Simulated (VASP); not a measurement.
# O (P3_121) in VASP: single point with PBEsol

Aim: the single point of O with PBEsol.

Everything below comes from runs of VASP 6.6.1. Logs are shortened: lines on timing, memory, paths and dates and some standing lists are left out, and cuts for length are marked.

## (1) The cell of the first run

It takes space group P3_121 (No. 152, trigonal). The conventional cell has a = 2.784 Å, b = 2.784 Å, c = 3.526 Å, α = 90.00°, β = 90.00°, γ = 120.00°. O (site symmetry 2) has 6 O at 1.68 to 2.19 Å within 2.2 Å.

## (2) Single point, PBEsol

INCAR reads:

```
  ALGO = Normal
  EDIFF = 1E-6
  ENCUT = 520
  GGA = PS
  ISIF = 2
  ISMEAR = 0
  LASPH = True
  LCHARG = False
  LREAL = False
  LWAVE = False
  NBANDS = 16
  NELM = 100
  PREC = Accurate
  SIGMA = 0.1
```

KPOINTS reads:

```
k-points
0
Gamma
  6 6 6
```

POSCAR reads:

```
O
1.0
    2.7840893479      0.0000000000      0.0000000000
   -1.3920446739      2.4110921017      0.0000000000
    0.0000000000      0.0000000000      3.5255765068
O
3
Direct
    0.2486416236      0.0000000000      0.3333333333
    0.0000000000      0.2486416236      0.6666666667
    0.7513583764      0.7513583764      0.0000000000
```

Potentials or basis: VASP PAW PBE potentials, release 64 (O).

Command:

```console
cat potpaw_PBE.64/O/POTCAR > POTCAR
mpirun -np 1 vasp_std > vasp.out
```

OUTCAR:

```text
EDIFF = 1E-6
   ENCUT = 520
   GGA = PS
   ISIF = 2
   ISMEAR = 0
   LASPH = True
   LREAL = False
   NELM = 100
   PREC = Accurate

 ion  position               nearest neighbor table
   1  0.249  0.000  0.333-   3 1.68   2 1.68
   2  0.000  0.249  0.667-   3 1.68   1 1.68
   3  0.751  0.751  0.000-   2 1.68   1 1.68

  LATTYP: Found a hexagonal cell.
 ALAT       =     2.7840893479
 C/A-ratio  =     1.2663302309

  Lattice vectors:

 A1 = (   2.7840893479,   0.0000000000,   0.0000000000)
 A2 = (  -1.3920446739,   2.4110921017,   0.0000000000)
 A3 = (   0.0000000000,   0.0000000000,   3.5255765068)

Analysis of symmetry for initial positions (statically):
=====================================================================
 Subroutine PRICEL returns:
 Original cell was already a primitive cell.

 Routine SETGRP: Setting up the symmetry group for a
 hexagonal supercell.

 Subroutine GETGRP returns: Found  6 space group operations
 (whereof  2 operations were pure point group operations)
 out of a pool of 24 trial point group operations.

The static configuration has the point symmetry C_2 .
 The point group associated with its full space group is D_3 .

Analysis of symmetry for dynamics (positions and initial velocities):
=====================================================================
 Subroutine PRICEL returns:
 Original cell was already a primitive cell.

 Routine SETGRP: Setting up the symmetry group for a
 hexagonal supercell.

 Subroutine GETGRP returns: Found  6 space group operations
 (whereof  2 operations were pure point group operations)
 out of a pool of 24 trial point group operations.

The dynamic configuration has the point symmetry C_2 .
 The point group associated with its full space group is D_3 .

 Subroutine INISYM returns: Found  6 space group operations
 (whereof  2 operations are pure point group operations),
 and found     1 'primitive' translations

----------------------------------------------------------------------------------------

                                     Primitive cell

  volume of cell :      23.6661

  direct lattice vectors                    reciprocal lattice vectors
     2.784089348  0.000000000  0.000000000     0.359183875  0.207374907  0.000000000
    -1.392044674  2.411092102  0.000000000     0.000000000  0.414749814  0.000000000
     0.000000000  0.000000000  3.525576507     0.000000000  0.000000000  0.283641554

  length of vectors
     2.784089348  2.784089348  3.525576507     0.414749814  0.414749814  0.283641554

  position of ions in fractional coordinates (direct lattice)
     0.248641624  0.000000000  0.333333333
     0.000000000  0.248641624  0.666666667
     0.751358376  0.751358376  0.000000000

  ion indices of the primitive-cell ions
   primitive index   ion index
                 1           1
                 2           2
                 3           3

----------------------------------------------------------------------------------------

 KPOINTS: k-points

Automatic generation of k-mesh.
 Grid dimensions read from file:
 generate k-points for:    6    6    6

 Generating k-lattice:

  Cartesian coordinates                     Fractional coordinates (reciprocal lattice)
     0.059863979  0.034562484  0.000000000     0.166666667 -0.000000000  0.000000000
     0.000000000  0.069124969  0.000000000     0.000000000  0.166666667  0.000000000
     0.000000000  0.000000000  0.047273592     0.000000000  0.000000000  0.166666667

  Length of vectors
     0.069124969  0.069124969  0.047273592

  Shift w.r.t. Gamma in fractional coordinates (k-lattice)
     0.000000000  0.000000000  0.000000000

 Subroutine IBZKPT returns following result:
 ===========================================

 Found     34 irreducible k-points:

 Following reciprocal coordinates:
            Coordinates               Weight
  0.000000  0.000000  0.000000      1.000000
  0.166667  0.000000  0.000000      6.000000
  0.333333 -0.000000  0.000000      6.000000
  0.500000 -0.000000  0.000000      3.000000
  0.166667  0.166667  0.000000      6.000000
  0.333333  0.166667  0.000000     12.000000
[... 16 lines left out ...]
  0.500000 -0.000000  0.333333      6.000000
  0.166667  0.166667  0.333333     12.000000
 [... further k-points ...]
   k-points           NKPTS =     34   k-points in BZ     NKDIM =     34   number of bands    NBANDS=     16
   number of dos      NEDOS =    301   number of ions     NIONS =      3
   total plane-waves  NPLWV =  16128
   dimension x,y,z NGX =    24 NGY =   24 NGZ =   28
   dimension x,y,z NGXF=    48 NGYF=   48 NGZF=   56
   ions per type =               3
   NGX,Y,Z   is equivalent  to a cutoff of  14.33, 14.33, 13.20 a.u.
   NGXF,Y,Z  is equivalent  to a cutoff of  28.66, 28.66, 26.41 a.u.
 SYSTEM =  unknown system
   PREC   = accura    normal or accurate (medium, high low for compatibility)
   ISTART =      0    job   : 0-new  1-cont  2-samecut
   ICHARG =      2    charge: 1-file 2-atom 10-const
   ISPIN  =      1    spin polarized calculation?
   LNONCOLLINEAR =      F non collinear calculations
   LSORBIT =      F    spin-orbit coupling
   LASPH  =      T    aspherical Exc in radial PAW
   ENCUT  =  520.0 eV  38.22 Ry    6.18 a.u.   5.18  5.18  6.56*2*pi/ulx,y,z
   NELM   =    100;   NELMIN=  2; NELMDL= -5     # of ELM steps
   EDIFF  = 0.1E-05   stopping-criterion for ELM
   LREAL  =      F    real-space projection
   EDIFFG = 0.1E-04   stopping-criterion for IOM
   NSW    =      0    number of steps for IOM
   IBRION =     -1    ionic relax: 0-MD 1-quasi-New 2-CG
   NFREE  =      0    steps in history (QN), initial steepest desc. (CG)
   ISIF   =      2    stress and relaxation
   ISYM   =      2    0-nonsym 1-usesym 2-fastsym
   POTIM  = 0.5000    time-step for ionic-motion
   TEBEG  =    0.0;   TEEND  =   0.0 temperature during run
   PSTRESS=    0.0 pullay stress
   NELECT =      18.0000    total number of electrons
   NUPDOWN=      -1.0000    fix difference up-down
   EMIN   =  10.00;   EMAX   =-10.00  energy-range for DOS
   EFERMI =   0.00;   METHOD = LEGACY
   ISMEAR =     0;   SIGMA  =   0.10  broadening in eV -4-tet -1-fermi 0-gaus
   EFERMI_NEDOS =   21; number of points for ismear=-14 and -15
   IALGO  =     38    algorithm
   IMIX   =      4    mixing-type and parameters
     AMIX     =   0.40;   BMIX     =  1.00
     AMIX_MAG =   1.60;   BMIX_MAG =  1.00
  volume/ion in A,a.u.               =       7.89        53.24
  Fermi-wavevector in a.u.,A,eV,Ry     =   1.494365  2.823940 30.383526  2.233126
  Thomas-Fermi vector in A             =   2.606647
   LORBIT       =      0    0 simple, 1 ext, 2 COOP (PROOUT), +10 PAW based schemes
   GGA     = PS    functional components
   LHFCALC =     F    Hartree Fock is set to
   AEXX    =    0.0000 exact exchange contribution
   IVDW    =     0    specifies the selected vdW correction
   LEPSILON=     F    determine dielectric tensor
   LRPA    =     F    only Hartree local field effects (RPA)
 non-spin polarized calculation
 Gauss-broadening in eV      SIGMA  =   0.10
  energy-cutoff  :      520.00
  volume of cell :       23.67
 maximum number of plane-waves:       646
 NGX is ok and might be reduce to    24
   NGX = 11   NGY = 11   NGZ = 13

 number of electron      18.0000005 magnetization

 Free energy of the ion-electron system (eV)
  ---------------------------------------------------
  ext. energy  EPLUGINS =         0.00000000
  ---------------------------------------------------
  free energy    TOTEN  =       -12.06387858 eV

  energy without entropy =      -12.06387854  energy(sigma->0) =      -12.06387856

 E-fermi :   2.8634     XC(G=0): -12.1195

 val. band max:        2.5326172288   @ k =   0.3333   0.3333   0.5000
 cond. band min:       3.1819412616   @ k =   0.3333   0.3333   0.5000
 fundamental gap:      0.6493240327
 Fermi energy:         2.8634151069

 k-point     1 :       0.0000    0.0000    0.0000
  band No.  band energies     occupation
      1     -20.4868      2.00000
      2     -13.4942      2.00000
      3     -13.4942      2.00000
      4      -1.8824      2.00000
      5      -1.6178      2.00000
      6      -1.6178      2.00000
[... 8 lines left out ...]
     15      19.9996      0.00000
     16      25.6303      0.00000

 k-point     2 :       0.1667    0.0000    0.0000
  band No.  band energies     occupation
      1     -20.1180      2.00000
      2     -13.6172      2.00000
      3     -13.3891      2.00000
      4      -3.2511      2.00000
      5      -2.3794      2.00000
      6      -1.7299      2.00000
[... 8 lines left out ...]
     15      20.1814      0.00000
     16      26.1366      0.00000

 k-point     3 :       0.3333   -0.0000    0.0000
  band No.  band energies     occupation
      1     -19.1811      2.00000
      2     -14.1962      2.00000
      3     -13.1630      2.00000
      4      -4.3519      2.00000
      5      -3.2885      2.00000
      6      -2.1941      2.00000
[... 8 lines left out ...]
     15      21.1163      0.00000
     16      26.5732      0.00000

 k-point     4 :       0.5000   -0.0000    0.0000
  band No.  band energies     occupation
      1     -18.5096      2.00000
      2     -14.7717      2.00000
      3     -13.0417      2.00000
      4      -4.4499      2.00000
      5      -3.6549      2.00000
      6      -2.0118      2.00000
[... 8 lines left out ...]
     15      21.6974      0.00000
     16      27.3885      0.00000
[... 324 lines left out ...]
 k-point    22 :       0.0000    0.3333    0.3333
  band No.  band energies     occupation
      1     -18.3747      2.00000
      2     -16.3569      2.00000
      3     -11.7355      2.00000
      4      -5.0068      2.00000
      5      -3.3384      2.00000
      6      -1.9837      2.00000
[... 8 lines left out ...]
     15      21.2771      0.00000
     16      24.9123      0.00000

 k-point    23 :       0.5000   -0.0000    0.3333
  band No.  band energies     occupation
      1     -17.8206      2.00000
      2     -15.9933      2.00000
      3     -12.6064      2.00000
      4      -5.4510      2.00000
      5      -3.4698      2.00000
      6      -2.2606      2.00000
[... 8 lines left out ...]
     15      22.0273      0.00000
     16      25.0524      0.00000

 k-point    24 :       0.1667    0.1667    0.3333
  band No.  band energies     occupation
      1     -18.6433      2.00000
      2     -16.4262      2.00000
      3     -11.5436      2.00000
      4      -4.1745      2.00000
      5      -3.2010      2.00000
      6      -1.8551      2.00000
[... 8 lines left out ...]
     15      20.8320      0.00000
     16      24.6873      0.00000

 [... further k-points ...]

------------------------ aborting loop because EDIFF is reached ----------------------------------------

  FORCE on cell =-STRESS in cart. coord.  units (eV):
  Direction    XX          YY          ZZ          XY          YZ          ZX
  --------------------------------------------------------------------------------------
  -------------------------------------------------------------------------------------
  Total        0.1299929      0.1299929     -3.3991550      0.0000000      0.0000000      0.0000000
  in kB        8.8004144      8.8004144   -230.1200400      0.0000000      0.0000000      0.0000000
  external PRESSURE =     -70.8397371 kB  Pullay stress =       0.0000000 kB

 VOLUME and BASIS-vectors are now :
 -----------------------------------------------------------------------------
  energy-cutoff  :      520.00
  volume of cell :       23.67
      direct lattice vectors                 reciprocal lattice vectors
     2.784089348  0.000000000  0.000000000     0.359183875  0.207374907  0.000000000
    -1.392044674  2.411092102  0.000000000     0.000000000  0.414749814  0.000000000
     0.000000000  0.000000000  3.525576507     0.000000000  0.000000000  0.283641554

 POSITION                                       TOTAL-FORCE (eV/Angst)
 -----------------------------------------------------------------------------------
      0.69224      0.00000      1.17519        -3.517749      0.000000     -0.000000
     -0.34612      0.59950      2.35038         1.758875     -3.046460      0.000000
      1.04592      1.81159      0.00000         1.758875      3.046460      0.000000
 -----------------------------------------------------------------------------------
    total drift:                               -0.000006     -0.000011     -0.000000

  FREE ENERGIE OF THE ION-ELECTRON SYSTEM (eV)
  ---------------------------------------------------
  free  energy   TOTEN  =       -12.0638785807 eV

  energy  without entropy=      -12.0638785388  energy(sigma->0) =      -12.06387856
```

It took 5 s on 1 thread of Intel Xeon 6975P-C (Granite Rapids), shared host; peak memory 0.13 GiB.

Results:

| Item | Value |
| --- | --- |
| Free energy | -12.0639 eV |
| Pressure | -7.1 GPa |
| Largest force | 3.518 eV/Å |
| Band gap on the k mesh | 0.65 eV, direct |

Forces in eV/Å, atoms in the order of the input:
```
O   -3.518  0.000  0.000
O    1.759 -3.046  0.000
O    1.759  3.046  0.000
```

Caveat: the k points lie up to 0.43 Å⁻¹ apart; the PAW data sets were made with another functional, which shifts forces and pressure a little. A hybrid or GW would open this gap; PBEsol tends to underestimate it.
